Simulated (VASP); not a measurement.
# NbIn2Se3: single point with PBE

NbIn2Se3:

```
Nb In Se
1.0
     7.31763    0.00000    0.00000
    -3.65882    6.33726    0.00000
     0.00000    0.00000    3.70437
Nb In Se
1 2 3
Cartesian
  0.0000 0.0000 0.0000
  0.0000 4.2248 0.0000
  3.6588 2.1124 0.0000
  3.6588 0.0000 1.8522
  -1.8294 3.1686 1.8522
  1.8294 3.1686 1.8522
```

The cell was generated, and may not be a known phase.

- Program: VASP 6.6.1
- Task: single point
- Functional: PBE
- Potentials or basis: VASP PAW PBE potentials, release 64 (Nb_sv, In_d, Se)
- Cutoff: 520 eV
- k mesh: 3 × 3 × 4
- Occupations: gaussian, width 0.1 eV
- Spin: collinear spin
- Starting moments: [3.59, 0.01, 0.01, -0.05, -0.05, -0.05] μB
- Dipole correction: no
- Further INCAR settings: ALGO = Normal; EDIFF = 1e-06; NBANDS = 42

```yaml
Pressure: -0.2 GPa
Net_moment: 3.83 μB per cell
Site_moments: Nb +2.60; In +0.01; Se -0.04 μB
Valence_electrons_inside_the_program's_atomic_spheres: Nb 10.58; In 11.28; Se 3.81
```

Levels at points of the mesh, in eV from the Fermi level:
Spin up:
```csv
k point,band 27,band 28,band 29,band 30,band 31,band 32,band 33,band 34
"(0.00, 0.00, 0.00)",-0.62,-0.62,-0.60,-0.53,-0.53,0.14,0.14,3.09
"(0.00, 0.00, 0.50)",-0.20,-0.20,-0.17,-0.09,0.07,0.07,1.18,1.18
```
Spin down:
```tsv
k point	band 23	band 24	band 25	band 26	band 27	band 28	band 29	band 30	band 31	band 32
(0.00, 0.00, 0.00)	-1.18	-1.18	-0.80	-0.55	-0.55	-0.45	1.41	1.41	1.45	2.39
(0.00, 0.00, 0.50)	-2.59	-2.59	-0.47	-0.47	-0.29	1.53	1.53	1.77	1.77	2.17
```

Run time: 3.9 min on 1 thread of Intel(R) Xeon(R) Processor (Emerald Rapids) (shared host), peak memory 0.38 GiB.

Caveat: the k points lie up to 0.42 Å⁻¹ apart; spin-orbit coupling is left out, which moves the levels of the heavy elements.
